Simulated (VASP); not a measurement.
# Al16N15O (a cell with a defect) in VASP: a series of runs

Al16N15O (a cell with a defect) is run at these levels: PBE; tasks: single point.

Everything below comes from runs of VASP 6.6.1. Logs are shortened: lines on timing, memory, paths and dates and some standing lists are left out, and cuts for length are marked.

## Step 1: The cell of the first run

The cell holds a defect, 32 atoms: a = 6.260 Å, b = 6.260 Å, c = 10.036 Å, α = 90.00°, β = 90.00°, γ = 120.00°.

## Step 2: Single point, PBE

File INCAR:

```
PREC = Accurate
ENCUT = 520
EDIFF = 1E-6
ISMEAR = -1
SIGMA = 0.01
LREAL = Auto
LASPH = True
NELM = 120
ALGO = Normal
ISIF = 2
LWAVE = False
LCHARG = False
GGA = PE
NBANDS = 86
NELECT = 130.0
GGA_COMPAT = False
```

File KPOINTS:

```
Automatic mesh
0
Gamma
  1 1 1
```

File POSCAR:

```
Al16N15O
1.0
    6.2604124029      0.0000000578      0.0000000000
   -3.1302062515      5.4216761502      0.0000000000
    0.0000000000      0.0000000000     10.0361163407
Al N O
16 15 1
Direct
    0.3352734239      0.1667184827      0.2491987913
    0.1686350435      0.3337290380      0.5014767431
    0.3316540871      0.1702236615      0.7506449420
    0.1660611694      0.3360704117      1.0054451545
    0.3367780615      0.6704164975      0.2561984453
    0.1551635835      0.8317257540      0.5016509558
    0.3241163212      0.6684380328      0.7567183557
    0.1662087096      0.8370507534      0.9958918150
    0.8322286718      0.1659738532      0.2566412813
    0.6706710448      0.3503152476      0.5023276342
    0.8339681936      0.1780832424      0.7568063467
    0.6651321689      0.3357800859      0.9958299013
    0.8417294317      0.6606819021      0.2295322779
    0.6697613006      0.8299102147      0.5216986589
    0.8235513657      0.6774511026      0.7350160347
    0.6657717762      0.8367225236      0.9980720513
    0.3363576859      0.1652199443      0.4372579444
    0.1685796151      0.3341438370      0.1944183574
    0.3300222069      0.1721527000      0.9393615353
    0.1660440247      0.3362843857      0.6932983843
    0.3391849671      0.6733085876      0.4456330709
    0.1791058059      0.8392579971      0.1827481761
    0.3274714441      0.6659441695      0.9451189561
    0.1675177977      0.8359818262      0.6938134238
    0.8287801791      0.1627552999      0.4463311175
    0.6628145327      0.3229671898      0.1828983423
    0.8361958479      0.1748432893      0.9452751839
    0.6658349348      0.3339941282      0.6947408681
    0.6720011485      0.8314799656      0.1911164971
    0.8308632348      0.6712494467      0.9380100308
    0.6521769677      0.8502720555      0.7118434004
    0.8895088370      0.6146148659      0.3964765046
```

Potentials or basis: VASP PAW PBE potentials, release 64 (Al, N, O).

The run is started by

```bash
cat potpaw_PBE.64/Al/POTCAR potpaw_PBE.64/N/POTCAR potpaw_PBE.64/O/POTCAR > POTCAR
mpirun -np 1 vasp_gam > vasp.out
```

OUTCAR:

```text
PREC = Accurate
   ENCUT = 520
   EDIFF = 1E-6
   ISMEAR = -1
   LREAL = Auto
   LASPH = True
   NELM = 120
   ISIF = 2
   GGA = PE
   NELECT = 130.0

 ion  position               nearest neighbor table
   1  0.335  0.167  0.249-  17 1.89  18 1.89  26 1.90  22 1.90   4 3.06   8 3.11  12 3.11   2 3.11
                             5 3.11   9 3.11   6 3.12  10 3.13  13 3.14  13 3.14   9 3.15   5 3.15
   2  0.169  0.334  0.501-  25 1.92  21 1.92  20 1.93  17 1.93   9 3.06   3 3.06   5 3.06  10 3.09
                             6 3.10   1 3.11  14 3.13   7 3.14  11 3.14  14 3.15   6 3.16  10 3.17
   3  0.332  0.170  0.751-  20 1.89  19 1.89  28 1.90  24 1.90   8 3.05  12 3.05   2 3.06  10 3.10
                             6 3.10   7 3.12  11 3.12   4 3.13  15 3.13  15 3.14  11 3.14   7 3.14
   4  0.166  0.336  0.005-  27 1.89  23 1.89  18 1.90  19 1.90   1 3.06  11 3.08   7 3.08   5 3.10
                             9 3.10   3 3.13   8 3.13  12 3.13  16 3.13  16 3.13  12 3.14   8 3.14
   5  0.337  0.670  0.256-  21 1.90  22 1.92  18 1.93  29 1.93   2 3.06  13 3.08   6 3.09   4 3.10
                             9 3.10   1 3.11  16 3.15   1 3.15   9 3.16   8 3.19  13 3.20  14 3.22
   6  0.155  0.832  0.502-  32 1.86  17 1.92  24 1.93  21 1.94  15 2.95  10 3.02  14 3.04   5 3.09
                             3 3.10   2 3.10   1 3.12   7 3.13   2 3.16  13 3.22  14 3.23  10 3.24
   7  0.324  0.668  0.757-  31 1.84  24 1.87  23 1.89  20 1.91   8 2.98  14 3.01  16 3.05  11 3.07
                             4 3.08  15 3.11   3 3.12   6 3.13   2 3.14   3 3.14  15 3.17  11 3.19
   8  0.166  0.837  0.996-  23 1.87  22 1.88  19 1.90  30 1.91  13 2.93   7 2.98   3 3.05   1 3.11
                            12 3.12   4 3.13  16 3.13  16 3.13   4 3.14  12 3.14   5 3.19  15 3.21
   9  0.832  0.166  0.257-  25 1.90  26 1.92  18 1.93  29 1.93   2 3.06  13 3.08  10 3.10   5 3.10
                             4 3.10   1 3.11   1 3.15  16 3.15   5 3.16  12 3.19  13 3.21  14 3.22
  10  0.671  0.350  0.502-  32 1.86  17 1.93  28 1.93  25 1.96  15 2.93  14 3.01   6 3.02   2 3.09
                             3 3.10   9 3.10   1 3.13  11 3.14   2 3.17  13 3.22   6 3.24  14 3.26
  11  0.834  0.178  0.757-  31 1.84  28 1.86  27 1.89  20 1.91  12 2.98  14 3.02  16 3.05   7 3.07
                             4 3.08  15 3.11   3 3.12  10 3.14   2 3.14   3 3.14  15 3.17   7 3.19
  12  0.665  0.336  0.996-  27 1.87  26 1.88  19 1.90  30 1.91  13 2.93  11 2.98   3 3.05   1 3.11
                             8 3.12  16 3.13   4 3.13  16 3.13   4 3.14   8 3.14   9 3.19  15 3.21
  13  0.842  0.661  0.230-  32 1.75  29 1.89  22 1.89  26 1.89   8 2.93  12 2.93  16 3.01   9 3.08
                             5 3.08   1 3.14   1 3.14   5 3.20   9 3.21  10 3.22   6 3.22
  14  0.670  0.830  0.522-  31 1.92  21 1.95  25 1.96  15 2.71  10 3.01   7 3.01  11 3.02   6 3.04
                             2 3.13   2 3.15   5 3.22   9 3.22   6 3.23  10 3.26
  15  0.824  0.677  0.735-  31 1.88  28 1.91  24 1.91  30 2.04  14 2.71  10 2.93   6 2.95   7 3.11
                            11 3.11   3 3.13   3 3.14  16 3.15  11 3.17   7 3.17  12 3.21   8 3.21
  16  0.666  0.837  0.998-  30 1.89  27 1.91  23 1.91  29 1.94  13 3.01  11 3.05   7 3.05  12 3.13
                             8 3.13   4 3.13   8 3.13   4 3.13  12 3.13   5 3.15   9 3.15  15 3.15
  17  0.336  0.165  0.437-   1 1.89   6 1.92  10 1.93   2 1.93
  18  0.169  0.334  0.194-   1 1.89   4 1.90   5 1.93   9 1.93
  19  0.330  0.172  0.939-   3 1.89   4 1.90  12 1.90   8 1.90
  20  0.166  0.336  0.693-   3 1.89  11 1.91   7 1.91   2 1.93
  21  0.339  0.673  0.446-   5 1.90   2 1.92   6 1.94  14 1.95
  22  0.179  0.839  0.183-   8 1.88  13 1.89   1 1.90   5 1.92
  23  0.327  0.666  0.945-   8 1.87   4 1.89   7 1.89  16 1.91
  24  0.168  0.836  0.694-   7 1.87   3 1.90  15 1.91   6 1.93
  25  0.829  0.163  0.446-   9 1.90   2 1.92  14 1.96  10 1.96
  26  0.663  0.323  0.183-  12 1.88  13 1.89   1 1.90   9 1.92
  27  0.836  0.175  0.945-  12 1.87   4 1.89  11 1.89  16 1.91
  28  0.666  0.334  0.695-  11 1.86   3 1.90  15 1.91  10 1.93
  29  0.672  0.831  0.191-  13 1.89   9 1.93   5 1.93  16 1.94
  30  0.831  0.671  0.938-  16 1.89   8 1.91  12 1.91  15 2.04
  31  0.652  0.850  0.712-  11 1.84   7 1.84  15 1.88  14 1.92
  32  0.890  0.615  0.396-  13 1.75   6 1.86  10 1.86

  LATTYP: Found a hexagonal cell.
 ALAT       =     6.2604124029
 C/A-ratio  =     1.6031078617

  Lattice vectors:

 A1 = (   6.2604124029,   0.0000000578,   0.0000000000)
 A2 = (  -3.1302062515,   5.4216761502,   0.0000000000)
 A3 = (   0.0000000000,   0.0000000000,  10.0361163407)

Analysis of symmetry for initial positions (statically):
=====================================================================
 Subroutine PRICEL returns:
 Original cell was already a primitive cell.

 Routine SETGRP: Setting up the symmetry group for a
 hexagonal supercell.

 Subroutine GETGRP returns: Found  1 space group operations
 (whereof  1 operations were pure point group operations)
 out of a pool of 24 trial point group operations.

The static configuration has the point symmetry C_1 .

Analysis of symmetry for dynamics (positions and initial velocities):
[... 101 lines left out ...]

 KPOINTS: Automatic mesh

Automatic generation of k-mesh.
 Grid dimensions read from file:
 generate k-points for:    1    1    1

 Generating k-lattice:

  Cartesian coordinates                     Fractional coordinates (reciprocal lattice)
     0.159733885  0.092222403  0.000000000     1.000000000  0.000000000  0.000000000
    -0.000000002  0.184444804  0.000000000     0.000000000  1.000000000  0.000000000
     0.000000000  0.000000000  0.099640136     0.000000000  0.000000000  1.000000000

  Length of vectors
     0.184444804  0.184444804  0.099640136

  Shift w.r.t. Gamma in fractional coordinates (k-lattice)
     0.000000000  0.000000000  0.000000000

 Subroutine IBZKPT returns following result:
 ===========================================

 Found      1 irreducible k-points:

 Following reciprocal coordinates:
            Coordinates               Weight
  0.000000  0.000000  0.000000      1.000000
   k-points           NKPTS =      1   k-points in BZ     NKDIM =      1   number of bands    NBANDS=     86
   number of dos      NEDOS =    301   number of ions     NIONS =     32
   total plane-waves  NPLWV = 184320
   dimension x,y,z NGX =    48 NGY =   48 NGZ =   80
   dimension x,y,z NGXF=    96 NGYF=   96 NGZF=  160
   ions per type =              16  15   1
   NGX,Y,Z   is equivalent  to a cutoff of  12.75, 12.75, 13.25 a.u.
   NGXF,Y,Z  is equivalent  to a cutoff of  25.49, 25.49, 26.50 a.u.
 SYSTEM =  unknown system
   PREC   = accura    normal or accurate (medium, high low for compatibility)
   ISTART =      0    job   : 0-new  1-cont  2-samecut
   ICHARG =      2    charge: 1-file 2-atom 10-const
   ISPIN  =      1    spin polarized calculation?
   LNONCOLLINEAR =      F non collinear calculations
   LSORBIT =      F    spin-orbit coupling
   LASPH  =      T    aspherical Exc in radial PAW
   ENCUT  =  520.0 eV  38.22 Ry    6.18 a.u.  11.64 11.64 18.66*2*pi/ulx,y,z
   NELM   =    120;   NELMIN=  2; NELMDL= -5     # of ELM steps
   EDIFF  = 0.1E-05   stopping-criterion for ELM
   LREAL  =      T    real-space projection
   EDIFFG = 0.1E-04   stopping-criterion for IOM
   NSW    =      0    number of steps for IOM
[... 5 lines left out ...]
   TEBEG  =    0.0;   TEEND  =   0.0 temperature during run
   PSTRESS=    0.0 pullay stress
   NELECT =     130.0000    total number of electrons
   NUPDOWN=      -1.0000    fix difference up-down
   EMIN   =  10.00;   EMAX   =-10.00  energy-range for DOS
   EFERMI =   0.00;   METHOD = LEGACY
   ISMEAR =    -1;   SIGMA  =   0.01  broadening in eV -4-tet -1-fermi 0-gaus
   EFERMI_NEDOS =   21; number of points for ismear=-14 and -15
   IALGO  =     38    algorithm
   IMIX   =      4    mixing-type and parameters
     AMIX     =   0.40;   BMIX     =  1.00
     AMIX_MAG =   1.60;   BMIX_MAG =  1.00
  volume/ion in A,a.u.               =      10.65        71.84
  Fermi-wavevector in a.u.,A,eV,Ry     =   1.187468  2.243989 19.185303  1.410080
  Thomas-Fermi vector in A             =   2.323619
   LORBIT       =      0    0 simple, 1 ext, 2 COOP (PROOUT), +10 PAW based schemes
   GGA     = PE    functional components
   LHFCALC =     F    Hartree Fock is set to
   AEXX    =    0.0000 exact exchange contribution
   IVDW    =     0    specifies the selected vdW correction
   LEPSILON=     F    determine dielectric tensor
   LRPA    =     F    only Hartree local field effects (RPA)
 non-spin polarized calculation
  energy-cutoff  :      520.00
  volume of cell :      340.65
 maximum number of plane-waves:      4582
 NGX is ok and might be reduce to    48

 number of electron     130.0000005 magnetization

 Free energy of the ion-electron system (eV)
  ---------------------------------------------------
  ext. energy  EPLUGINS =         0.00000000
  ---------------------------------------------------
  free energy    TOTEN  =      -216.67274631 eV

  energy without entropy =     -216.67274631  energy(sigma->0) =     -216.67274631

 E-fermi :   8.5537     XC(G=0): -10.8391

 val. band max:        8.2845474759   @ k =   0.0000   0.0000   0.0000
 cond. band min:      10.3776516066   @ k =   0.0000   0.0000   0.0000
 fundamental gap:      2.0931041307
 Fermi energy:         8.5536631205

 k-point     1 :       0.0000    0.0000    0.0000
  band No.  band energies     occupation
      1     -11.6987      2.00000
      2      -8.9028      2.00000
      3      -8.1474      2.00000
      4      -7.8000      2.00000
      5      -7.0841      2.00000
      6      -7.0651      2.00000
[... 69 lines left out ...]
     76      11.9031      0.00000
     77      11.9777      0.00000
 [bands above 77 left out]

------------------------ aborting loop because EDIFF is reached ----------------------------------------

  FORCE on cell =-STRESS in cart. coord.  units (eV):
  Direction    XX          YY          ZZ          XY          YZ          ZX
  --------------------------------------------------------------------------------------
  -------------------------------------------------------------------------------------
  Total       25.6477900     22.3303302      8.2007933     -2.5072620      1.6573737     -3.0971764
  in kB      120.6308329    105.0276196     38.5712969    -11.7925600      7.7952281    -14.5671410
  external PRESSURE =      88.0765831 kB  Pullay stress =       0.0000000 kB

 VOLUME and BASIS-vectors are now :
 -----------------------------------------------------------------------------
  energy-cutoff  :      520.00
  volume of cell :      340.65
      direct lattice vectors                 reciprocal lattice vectors
     6.260412403  0.000000058  0.000000000     0.159733885  0.092222403  0.000000000
    -3.130206252  5.421676150  0.000000000    -0.000000002  0.184444804  0.000000000
     0.000000000  0.000000000 10.036116341     0.000000000  0.000000000  0.099640136

 POSITION                                       TOTAL-FORCE (eV/Angst)
 -----------------------------------------------------------------------------------
      1.57709      0.90389      2.50099         0.117565     -0.057413     -0.760043
      0.01108      1.80937      5.03288        -0.228652      0.107103     -0.483447
      1.54346      0.92290      7.53356         0.398748     -0.233128     -0.200994
     -0.01236      1.82206      0.05465        -0.079006      0.051102     -0.388382
      0.00983      3.63478      2.57124         0.008509     -0.113691     -0.557263
     -1.63209      4.50935      5.03463         0.508679     -0.250738     -0.428442
[... 24 lines left out ...]
      1.42137      4.60990      7.14414         0.125581     -0.099013      0.181386
      3.64482      3.33224      3.97908         0.437790     -0.239073      0.021986
 -----------------------------------------------------------------------------------
    total drift:                               -0.005072      0.008102      0.011520

  FREE ENERGIE OF THE ION-ELECTRON SYSTEM (eV)
  ---------------------------------------------------
  free  energy   TOTEN  =      -216.6727463067 eV

  energy  without entropy=     -216.6727463067  energy(sigma->0) =     -216.67274631
```

It took 2.2 min on 1 thread of Intel Xeon 8481C, shared host; peak memory 0.41 GiB.

Results:

```
Free energy   : -216.6727 eV
Largest force : 1.472 eV/Å
```

Forces in eV/Å, atoms in the order of the input:
```
Al   0.118 -0.057 -0.760
Al  -0.229  0.107 -0.483
Al   0.399 -0.233 -0.201
Al  -0.079  0.051 -0.388
Al   0.009 -0.114 -0.557
Al   0.509 -0.251 -0.428
Al   0.075  0.187 -0.284
Al  -0.016  0.178 -0.429
Al   0.100  0.053 -0.533
Al   0.530 -0.400 -0.434
Al  -0.125 -0.164 -0.293
Al  -0.180 -0.055 -0.413
Al   0.144 -0.090 -0.499
Al  -0.865  0.572 -0.492
Al   0.439 -0.222  0.446
Al  -0.132  0.071 -0.412
N   -0.980  0.594  0.923
N   -0.227  0.129  0.765
N    0.103 -0.081  0.306
N    0.026 -0.002  0.129
N    0.367 -0.297  0.740
N   -0.226  0.133  0.220
N    0.178 -0.090  0.407
N   -0.563  0.175  0.176
N    0.387 -0.157  0.725
N   -0.229  0.162  0.236
N    0.208 -0.119  0.393
N   -0.448  0.380  0.157
N   -0.006 -0.043  0.441
N    0.151 -0.081  0.340
N    0.126 -0.099  0.181
O    0.438 -0.239  0.022
```

Levels at points of the mesh, in eV from the Fermi level:
```tsv
k point	band 63	band 64	band 65	band 66	band 67	band 68
(0.00, 0.00, 0.00)	-2.56	-2.44	-0.27	1.82	1.94	2.47
```

Caveat: the k points lie up to 1.16 Å⁻¹ apart, too coarse for converged energies, forces and pressures; the cell carries a net charge on a neutralising background, which shifts energy and pressure; the cell is charged against a uniform background, so pressure and absolute levels hang on convention.

## Step 3: Single point, PBE

File INCAR:

```
SYSTEM = Al16N15O
PREC = Accurate
ENCUT = 520
EDIFF = 1E-6
ISMEAR = 0
SIGMA = 0.01
LREAL = Auto
LASPH = .True.
NELM = 120
ALGO = Normal
ISIF = 2
LWAVE = .False.
LCHARG = .False.
GGA = PE
NELECT = 130.0
NBANDS = 86
GGA_COMPAT = .False.
```

File KPOINTS:

```
Automatic mesh
0
Gamma
  1 1 1
  0.25 0.25 0.25
```

Changes to POSCAR since step 2:

```diff
@@ -2,5 +2,5 @@
 1.0
-    6.2604124029      0.0000000578      0.0000000000
-   -3.1302062515      5.4216761502      0.0000000000
-    0.0000000000      0.0000000000     10.0361163407
+    6.2604124020      0.0000000589      0.0000000000
+   -3.1302062520      5.4216761488      0.0000000000
+    0.0000000000      0.0000000000     10.0361163400
 Al N O
```

Potentials or basis: VASP PAW PBE potentials, release 64 (Al, N, O).

The run is started by

```bash
cat potpaw_PBE.64/Al/POTCAR potpaw_PBE.64/N/POTCAR potpaw_PBE.64/O/POTCAR > POTCAR
mpirun -np 1 vasp_std > vasp.out
```

Run time: 7.4 min. Hardware: 1 thread of AMD EPYC (Zen 3), shared host; peak memory 0.45 GiB.

It converged, with:

```yaml
Free_energy: -227.2835 eV
Largest_force: 0.349 eV/Å
```

Forces in eV/Å, atoms in the order of the input:
```
Al   0.104 -0.052 -0.045
Al  -0.060  0.027 -0.028
Al   0.130 -0.078 -0.014
Al  -0.106  0.065  0.021
Al   0.117 -0.044  0.010
Al  -0.167 -0.044 -0.001
Al   0.125 -0.060  0.000
Al  -0.122  0.074 -0.022
Al   0.094 -0.069  0.038
Al  -0.030  0.140  0.003
Al   0.110 -0.083 -0.006
Al  -0.143  0.088 -0.005
Al   0.110 -0.075  0.041
Al   0.072 -0.008 -0.157
Al   0.125 -0.056 -0.039
Al  -0.118  0.062  0.019
N   -0.124  0.099  0.215
N   -0.183  0.096 -0.044
N    0.137 -0.098  0.022
N   -0.144  0.086 -0.070
N    0.092 -0.015 -0.033
N   -0.139  0.060  0.073
N    0.182 -0.056 -0.067
N   -0.128  0.136  0.082
N    0.028 -0.066 -0.050
N   -0.113  0.130  0.079
N    0.180 -0.141 -0.084
N   -0.169  0.015  0.058
N   -0.195  0.065 -0.082
N    0.195 -0.106  0.049
N   -0.156  0.081  0.094
O    0.297 -0.173 -0.056
```

Levels at points of the mesh, in eV from the Fermi level:
| k point | band 62 | band 63 | band 64 | band 65 | band 66 | band 67 | band 68 | band 69 |
| --- | --- | --- | --- | --- | --- | --- | --- | --- |
| (0.25, 0.25, 0.25) | -4.11 | -4.05 | -3.80 | -0.21 | 1.36 | 2.01 | 2.42 | 2.55 |

Caveat: the k points lie up to 0.58 Å⁻¹ apart; the cell carries a net charge on a neutralising background, which shifts energy and pressure; the cell is charged against a uniform background, so pressure and absolute levels hang on convention.

## Step 4: Single point, PBE

File INCAR:

```
ALGO = Normal ; EDIFF = 1E-6
ENCUT = 520 ; GGA = PE
GGA_COMPAT = False ; ISIF = 2
ISMEAR = -1 ; LASPH = True
LCHARG = True ; LELF = True
LREAL = Auto ; LVHAR = True
LWAVE = False ; NBANDS = 86
NELECT = 130.0 ; NELM = 120
PREC = Accurate ; SIGMA = 0.01
```

File KPOINTS:

```
Automatic mesh
0
Gamma
  2 2 2
  0.5 0.5 0.5
```

Changes to POSCAR since step 3:

```diff
@@ -2,5 +2,5 @@
 1.0
-    6.2604124020      0.0000000589      0.0000000000
-   -3.1302062520      5.4216761488      0.0000000000
-    0.0000000000      0.0000000000     10.0361163400
+    6.2604124029      0.0000000578      0.0000000000
+   -3.1302062515      5.4216761502      0.0000000000
+    0.0000000000      0.0000000000     10.0361163407
 Al N O
```

The run is started by

```bash
cat potpaw_PBE.64/Al/POTCAR potpaw_PBE.64/N/POTCAR potpaw_PBE.64/O/POTCAR > POTCAR
mpirun -np 1 vasp_std > vasp.out
```

Wall time 15 min (1 thread of Oxide Virtual Turin-like, shared host); peak memory 0.51 GiB.

Results (log left out):

* Free energy: -224.8228 eV
* Largest force: 0.561 eV/Å

Forces on the atoms (eV/Å):
```
Al   0.104 -0.051 -0.214
Al  -0.110  0.051 -0.133
Al   0.233 -0.137 -0.042
Al  -0.101  0.063 -0.081
Al   0.092 -0.061 -0.122
Al   0.001 -0.105 -0.105
Al   0.105  0.027 -0.055
Al  -0.092  0.102 -0.120
Al   0.096 -0.040 -0.094
Al   0.118  0.011 -0.103
Al   0.026 -0.109 -0.063
Al  -0.152  0.049 -0.103
Al   0.118 -0.079 -0.075
Al  -0.152  0.132 -0.232
Al   0.209 -0.101  0.067
Al  -0.127  0.067 -0.079
N   -0.311  0.208  0.419
N   -0.187  0.099  0.159
N    0.099 -0.077  0.097
N   -0.119  0.073 -0.044
N    0.171 -0.090  0.160
N   -0.155  0.086  0.099
N    0.183 -0.094  0.047
N   -0.225  0.172  0.094
N    0.126 -0.095  0.144
N   -0.146  0.130  0.108
N    0.214 -0.122  0.032
N   -0.255  0.082  0.071
N   -0.159  0.044  0.037
N    0.185 -0.101  0.115
N   -0.091  0.038  0.062
O    0.302 -0.173 -0.047
```

Levels at points of the mesh, in eV from the Fermi level:
```
           k point  band 63  band 64  band 65  band 66  band 67  band 68
(0.25, 0.25, 0.25)    -4.09    -3.84    -0.34     1.24     1.94     2.35
```

Caveat: the k points lie up to 0.58 Å⁻¹ apart; the cell carries a net charge on a neutralising background, which shifts energy and pressure; the cell is charged against a uniform background, so pressure and absolute levels hang on convention.
